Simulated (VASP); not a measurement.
A run of VASP 6.6.1:

The input INCAR:

```
PREC     = Accurate       # precision mode
ENCUT    = 520            # plane-wave cutoff, eV
EDIFF    = 1E-6           # SCF threshold, eV
ISMEAR   = 0              # smearing method
SIGMA    = 0.1            # smearing width, eV
LREAL    = False          # projectors in reciprocal space
LASPH    = True           # aspherical terms in the spheres
NELM     = 120            # most SCF steps
ALGO     = Normal         # electronic algorithm
ISIF     = 2              # what is computed and relaxed
LWAVE    = False          # write WAVECAR
LCHARG   = False          # write CHGCAR
LDIPOL   = True         
IDIPOL   = 3            
DIPOL    = 0.5 0.5 0.500
GGA      = PE             # functional
IVDW     = 12             # dispersion correction
NBANDS   = 11             # bands
GGA_COMPAT= False        
NELMDL   = -8
```

Contents of KPOINTS:

```
regular mesh
0
Gamma
  21 21 1
```

File POSCAR:

```
C
1.0
    2.4730000000      0.0000000000      0.0000000000
   -1.2365000000      2.1416808236      0.0000000000
    0.0000000000      0.0000000000     28.0000000000
C
2
Direct
    0.3333333333      0.6666666667      0.5025535714
    0.6666666667      0.3333333333      0.4974464286
```

Potentials or basis: VASP PAW PBE potentials, release 64 (C).

Run with:

```sh
$ cat potpaw_PBE.64/C/POTCAR > POTCAR
$ mpirun -np 1 vasp_std > vasp.out
```

Hardware: 1 thread of Intel Xeon 8481C (shared host).

Estimate the wall time of this run.

Run time: 2.1 min on 1 thread of Intel Xeon 8481C (shared host), peak memory 0.27 GiB. Counts: scf iterations 23, k points 48.
